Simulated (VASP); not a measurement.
# Si4B (I4/mmm) in VASP: relaxation of cell and atoms with PBE

Aim: the relaxation of cell and atoms of Si4B with PBE.

All numbers are computed with VASP 6.6.1; they aren't measurements. Logs are shortened: lines on timing, memory, paths and dates and some standing lists are left out, and cuts for length are marked.

## (1) The cell of the first run

It takes space group I4/mmm (No. 139, tetragonal). Conventional cell: a = 3.837 Å, b = 3.837 Å, c = 9.422 Å, α = 90.00°, β = 90.00°, γ = 90.00°. Si (site symmetry -4m2) has 8 Si at 2.30 to 2.71 Å and 4 B at 3.04 Å within 3.1 Å. Si (site symmetry 4mm) has 5 Si at 2.17 to 2.30 Å and 4 B at 2.92 Å within 3.0 Å. B (site symmetry 4/mmm) has 18 Si at 2.92 to 3.63 Å and 4 B at 3.84 Å within 3.9 Å.

The cell was generated, and may not be a known phase.

## (2) Relaxation of cell and atoms, PBE

Input file INCAR:

```
SYSTEM = Si4B
PREC = Accurate
ENCUT = 500
EDIFF = 1E-7
ISMEAR = 0
SIGMA = 0.2
LREAL = .FALSE.
LASPH = .TRUE.
NELM = 120
ALGO = Normal
ISIF = 3
LWAVE = .FALSE.
LCHARG = .FALSE.
GGA = PE
IBRION = 2
NSW = 36
EDIFFG = -0.08
GGA_COMPAT = .FALSE.
NELMIN = 4
```

Input file KPOINTS:

```
regular mesh
0
G
  6 6 6
  0 0 0
```

Input file POSCAR:

```
Si4B
1.0
   -1.9185348900      1.9185348900      4.7112115600
    1.9185348900     -1.9185348900      4.7112115600
    1.9185348900      1.9185348900     -4.7112115600
Si B
4 1
Direct
    0.2500000000      0.7500000000      0.5000000000
    0.7500000000      0.2500000000      0.5000000000
    0.3847291800      0.3847291800      0.0000000000
    0.6152708200      0.6152708200      0.0000000000
    0.0000000000      0.0000000000      0.0000000000
```

Potentials or basis: VASP PAW PBE potentials, release 64 (Si, B).

Launch:

```sh
$ cat potpaw_PBE.64/Si/POTCAR potpaw_PBE.64/B/POTCAR > POTCAR
$ mpirun -np 1 vasp_std > vasp.out
```

OUTCAR:

```text
SYSTEM = Si4B
   PREC = Accurate
   ENCUT = 500
   EDIFF = 1E-7
   ISMEAR = 0
   LREAL = .FALSE.
   LASPH = .TRUE.
   NELM = 120
   ISIF = 3
   GGA = PE
   IBRION = 2
   NSW = 36
   EDIFFG = -0.08
   NELMIN = 4

 ion  position               nearest neighbor table
   1  0.250  0.750  0.500-   3 2.30   4 2.30   3 2.30   4 2.30   2 2.71   2 2.71   2 2.71   2 2.71

   2  0.750  0.250  0.500-   3 2.30   4 2.30   3 2.30   4 2.30   1 2.71   1 2.71   1 2.71   1 2.71

   3  0.385  0.385  0.000-   4 2.17   2 2.30   1 2.30   1 2.30   2 2.30
   4  0.615  0.615  0.000-   3 2.17   2 2.30   1 2.30   1 2.30   2 2.30
   5  0.000  0.000  0.000-

  LATTYP: Found a body centered tetragonal cell.
 ALAT       =     3.8370697800
 C/A-ratio  =     2.4556298583

  Lattice vectors:

 A1 = (  -1.9185348900,   1.9185348900,   4.7112115600)
 A2 = (   1.9185348900,  -1.9185348900,   4.7112115600)
 A3 = (   1.9185348900,   1.9185348900,  -4.7112115600)

Analysis of symmetry for initial positions (statically):
=====================================================================
 Subroutine PRICEL returns:
 Original cell was already a primitive cell.

 Routine SETGRP: Setting up the symmetry group for a
 body centered tetragonal supercell.

 Subroutine GETGRP returns: Found 16 space group operations
 (whereof 16 operations were pure point group operations)
 out of a pool of 16 trial point group operations.

The static configuration has the point symmetry D_4h.

Analysis of symmetry for dynamics (positions and initial velocities):
=====================================================================
 Subroutine PRICEL returns:
 Original cell was already a primitive cell.

 Routine SETGRP: Setting up the symmetry group for a
 body centered tetragonal supercell.

 Subroutine GETGRP returns: Found 16 space group operations
 (whereof 16 operations were pure point group operations)
 out of a pool of 16 trial point group operations.

The dynamic configuration has the point symmetry D_4h.

 Subroutine INISYM returns: Found 16 space group operations
 (whereof 16 operations are pure point group operations),
 and found     1 'primitive' translations

----------------------------------------------------------------------------------------

                                     Primitive cell

  volume of cell :      69.3637

  direct lattice vectors                    reciprocal lattice vectors
    -1.918534890  1.918534890  4.711211560     0.000000000  0.260615537  0.106129813
     1.918534890 -1.918534890  4.711211560     0.260615537  0.000000000  0.106129813
     1.918534890  1.918534890 -4.711211560     0.260615537  0.260615537  0.000000000

  length of vectors
     5.436641115  5.436641115  5.436641115     0.281396509  0.281396509  0.368566027

  position of ions in fractional coordinates (direct lattice)
     0.250000000  0.750000000  0.500000000
     0.750000000  0.250000000  0.500000000
     0.384729180  0.384729180  0.000000000
     0.615270820  0.615270820  0.000000000
     0.000000000  0.000000000  0.000000000

  ion indices of the primitive-cell ions
   primitive index   ion index
                 1           1
                 2           2
                 3           3
                 4           4
                 5           5

----------------------------------------------------------------------------------------

 KPOINTS: regular mesh

Automatic generation of k-mesh.
 Grid dimensions read from file:
 generate k-points for:    6    6    6

 Generating k-lattice:

  Cartesian coordinates                     Fractional coordinates (reciprocal lattice)
     0.000000000  0.043435923  0.017688302     0.166666667  0.000000000  0.000000000
     0.043435923  0.000000000  0.017688302     0.000000000  0.166666667  0.000000000
     0.043435923  0.043435923  0.000000000     0.000000000  0.000000000  0.166666667

  Length of vectors
     0.046899418  0.046899418  0.061427671

  Shift w.r.t. Gamma in fractional coordinates (k-lattice)
     0.000000000  0.000000000  0.000000000

 Subroutine IBZKPT returns following result:
 ===========================================

 Found     30 irreducible k-points:

 Following reciprocal coordinates:
            Coordinates               Weight
  0.000000  0.000000  0.000000      1.000000
  0.166667 -0.000000  0.000000      8.000000
  0.333333 -0.000000  0.000000      8.000000
  0.500000  0.000000  0.000000      4.000000
  0.166667  0.166667  0.000000      8.000000
  0.333333  0.166667  0.000000     16.000000
[... 16 lines left out ...]
 -0.333333 -0.333333  0.166667      8.000000
 -0.166667 -0.333333  0.166667      8.000000
 [... further k-points ...]
   k-points           NKPTS =     30   k-points in BZ     NKDIM =     30   number of bands    NBANDS=     13
   number of dos      NEDOS =    301   number of ions     NIONS =      5
   total plane-waves  NPLWV =  64000
   dimension x,y,z NGX =    40 NGY =   40 NGZ =   40
   dimension x,y,z NGXF=    80 NGYF=   80 NGZF=   80
   ions per type =               4   1
   NGX,Y,Z   is equivalent  to a cutoff of  12.23, 12.23, 12.23 a.u.
   NGXF,Y,Z  is equivalent  to a cutoff of  24.46, 24.46, 24.46 a.u.
 SYSTEM =  Si4B
   PREC   = accura    normal or accurate (medium, high low for compatibility)
   ISTART =      0    job   : 0-new  1-cont  2-samecut
   ICHARG =      2    charge: 1-file 2-atom 10-const
   ISPIN  =      1    spin polarized calculation?
   LNONCOLLINEAR =      F non collinear calculations
   LSORBIT =      F    spin-orbit coupling
   LASPH  =      T    aspherical Exc in radial PAW
   ENCUT  =  500.0 eV  36.75 Ry    6.06 a.u.   9.91  9.91  9.91*2*pi/ulx,y,z
   NELM   =    120;   NELMIN=  4; NELMDL= -5     # of ELM steps
   EDIFF  = 0.1E-06   stopping-criterion for ELM
   LREAL  =      F    real-space projection
   EDIFFG = -.8E-01   stopping-criterion for IOM
   NSW    =     36    number of steps for IOM
   IBRION =      2    ionic relax: 0-MD 1-quasi-New 2-CG
   NFREE  =      1    steps in history (QN), initial steepest desc. (CG)
   ISIF   =      3    stress and relaxation
   ISYM   =      2    0-nonsym 1-usesym 2-fastsym
   POTIM  = 0.5000    time-step for ionic-motion
   TEBEG  =    0.0;   TEEND  =   0.0 temperature during run
   PSTRESS=    0.0 pullay stress
   NELECT =      19.0000    total number of electrons
   NUPDOWN=      -1.0000    fix difference up-down
   EMIN   =  10.00;   EMAX   =-10.00  energy-range for DOS
   EFERMI =   0.00;   METHOD = LEGACY
   ISMEAR =     0;   SIGMA  =   0.20  broadening in eV -4-tet -1-fermi 0-gaus
   EFERMI_NEDOS =   21; number of points for ismear=-14 and -15
   IALGO  =     38    algorithm
   IMIX   =      4    mixing-type and parameters
     AMIX     =   0.40;   BMIX     =  1.00
     AMIX_MAG =   1.60;   BMIX_MAG =  1.00
  volume/ion in A,a.u.               =      13.87        93.62
  Fermi-wavevector in a.u.,A,eV,Ry     =   1.063201  2.009159 15.379975  1.130396
  Thomas-Fermi vector in A             =   2.198678
   LORBIT       =      0    0 simple, 1 ext, 2 COOP (PROOUT), +10 PAW based schemes
   GGA     = PE    functional components
   LHFCALC =     F    Hartree Fock is set to
   AEXX    =    0.0000 exact exchange contribution
   IVDW    =     0    specifies the selected vdW correction
   LEPSILON=     F    determine dielectric tensor
   LRPA    =     F    only Hartree local field effects (RPA)
 conjugate gradient relaxation of ions
 non-spin polarized calculation
 Gauss-broadening in eV      SIGMA  =   0.20
  energy-cutoff  :      500.00
  volume of cell :       69.36
 maximum number of plane-waves:      1794
   NGX = 19   NGY = 19   NGZ = 19

--------------------------------------- Ionic step        1  -------------------------------------------

 number of electron      18.9999999 magnetization

 Free energy of the ion-electron system (eV)
  ---------------------------------------------------
  ext. energy  EPLUGINS =         0.00000000
  ---------------------------------------------------
  free energy    TOTEN  =       -22.25037557 eV

  energy without entropy =      -22.19564773  energy(sigma->0) =      -22.22301165

------------------------ aborting loop because EDIFF is reached ----------------------------------------

  FORCE on cell =-STRESS in cart. coord.  units (eV):
  Direction    XX          YY          ZZ          XY          YZ          ZX
  --------------------------------------------------------------------------------------
  -------------------------------------------------------------------------------------
  Total        7.4006815      7.4006815      7.5898099      0.0000000      0.0000000      0.0000000
  in kB      170.9425969    170.9425969    175.3111266      0.0000000      0.0000000      0.0000000
  external PRESSURE =     172.3987735 kB  Pullay stress =       0.0000000 kB
[... 98 lines left out ...]
  FREE ENERGIE OF THE ION-ELECTRON SYSTEM (eV)
  ---------------------------------------------------
  free  energy   TOTEN  =       -22.7604186234 eV

  energy  without entropy=      -22.7000361444  energy(sigma->0) =      -22.73022738

[... ionic steps 4 to 8 ...]

--------------------------------------- Ionic step        9  -------------------------------------------

 number of electron      19.0000000 magnetization

------------------------ aborting loop because EDIFF is reached ----------------------------------------
[... 73 lines left out ...]
--------------------------------------- Ionic step       11  -------------------------------------------

 number of electron      19.0000000 magnetization

 Free energy of the ion-electron system (eV)
  ---------------------------------------------------
  ext. energy  EPLUGINS =         0.00000000
  ---------------------------------------------------
  free energy    TOTEN  =       -23.08609172 eV

  energy without entropy =      -23.04646894  energy(sigma->0) =      -23.06628033

 E-fermi :   6.6335     XC(G=0): -10.1334

 val. band max:        6.6090143578   @ k =  -0.3333   0.1667  -0.0000
 cond. band min:       6.7237715709   @ k =  -0.1667  -0.1667   0.1667
 fundamental gap:      0.1147572131
 Fermi energy:         6.6334737566

 k-point     1 :       0.0000    0.0000    0.0000
  band No.  band energies     occupation
      1      -6.2557      2.00000
      2       0.4696      2.00000
      3       1.3302      2.00000
      4       1.6528      2.00000
      5       1.9842      2.00000
      6       1.9842      2.00000
      7       2.3235      2.00000
      8       3.8561      2.00000
      9       4.5223      2.00000
     10       4.5223      2.00000
     11       6.3198      1.97344
     12       7.1010      0.00095
     13       7.1010      0.00095
[... 354 lines left out ...]
  band No.  band energies     occupation
      1      -5.6993      2.00000
      2      -1.8026      2.00000
      3      -0.3245      2.00000
      4       1.4801      2.00000
      5       1.7085      2.00000
      6       3.0475      2.00000
      7       3.8025      2.00000
      8       5.3071      2.00000
      9       5.3376      2.00000
     10       5.8817      2.00000
     11       6.8037      0.22880
     12       7.0052      0.00857
     13       8.3842      0.00000

 [... further k-points ...]

------------------------ aborting loop because EDIFF is reached ----------------------------------------

  FORCE on cell =-STRESS in cart. coord.  units (eV):
  Direction    XX          YY          ZZ          XY          YZ          ZX
  --------------------------------------------------------------------------------------
  -------------------------------------------------------------------------------------
  Total       -0.1149233     -0.1149233     -0.1055801      0.0000000      0.0000000      0.0000000
  in kB       -2.2118222     -2.2118222     -2.0320032      0.0000000      0.0000000      0.0000000
  external PRESSURE =      -2.1518826 kB  Pullay stress =       0.0000000 kB
[... 20 lines left out ...]
  FREE ENERGIE OF THE ION-ELECTRON SYSTEM (eV)
  ---------------------------------------------------
  free  energy   TOTEN  =       -23.0860917173 eV

  energy  without entropy=      -23.0464689429  energy(sigma->0) =      -23.06628033

 reached required accuracy - stopping structural energy minimisation
```

Wall time 4.5 min (1 thread of Intel Xeon 8481C, shared host); peak memory 0.24 GiB.

Results:

```yaml
Free_energy: -23.0861 eV
Relaxed_volume: 16.65 Å³/atom
Relaxed_cell: a = 5.313 Å, b = 5.313 Å, c = 5.313 Å, α = 131.13°, β = 131.13°, γ = 71.60°
Space_group_after_relaxing_to_0.1_Å: I4/mmm (No. 139)
Energy_gained_by_relaxing: 167.1 meV/atom
Ionic_steps: 11
Pressure_after_relaxing: -0.2 GPa
Largest_force_after_relaxing: 0.013 eV/Å
Band_gap_on_the_k_mesh: zero (an odd number of electrons rules out a gap without spin polarisation)
```

Forces in eV/Å, atoms in the order of the input:
```
Si   0.000  0.000  0.000
Si   0.000  0.000  0.000
Si   0.000  0.000  0.013
Si   0.000  0.000 -0.013
B    0.000  0.000  0.000
```

Step by step:
| step | energy change (eV) | largest force (eV/Å) | pressure (GPa) | volume (Å³) |
| --- | --- | --- | --- | --- |
| 1 | 0.0000 | 0.5274 | 17.24 | 69.36 |
| 2 | -0.4223 | 0.9812 | -4.39 | 85.45 |
| 3 | -0.5100 | 0.6579 | 0.39 | 79.98 |
| 4 | -0.5313 | 0.0220 | 0.04 | 80.75 |
| 5 | -0.5315 | 0.0753 | 0.02 | 80.82 |
| 6 | -0.5571 | 0.1167 | -0.10 | 81.30 |
| 7 | -0.6553 | 0.2824 | -0.40 | 82.65 |
| 8 | -0.8019 | 0.5744 | -1.54 | 84.87 |
| 9 | -0.8315 | 0.0527 | -1.14 | 84.20 |
| 10 | -0.8323 | 0.0506 | -1.05 | 84.09 |
| 11 | -0.8357 | 0.0135 | -0.22 | 83.25 |

Final structure:
```cif
data_structure
_symmetry_space_group_name_H-M 'P 1'
_symmetry_Int_Tables_number 1
_cell_length_a 5.3130
_cell_length_b 5.3130
_cell_length_c 5.3130
_cell_angle_alpha 131.133
_cell_angle_beta 131.133
_cell_angle_gamma 71.602
_cell_volume 83.25
loop_
_atom_site_label
_atom_site_type_symbol
_atom_site_fract_x
_atom_site_fract_y
_atom_site_fract_z
_atom_site_occupancy
Si1 Si 0.25000 0.75000 0.50000 1
Si2 Si 0.75000 0.25000 0.50000 1
Si3 Si 0.36798 0.36798 0.00000 1
Si4 Si 0.63202 0.63202 0.00000 1
B1 B 0.00000 0.00000 0.00000 1
```

Caveat: the volume moved by over 15 % at a fixed basis, so the end points are rough; an odd number of electrons without spin polarisation forces a metal; a magnetic or distorted state may lie lower.

The gap in the log of VASP goes by the Fermi energy; the results here count the filled bands.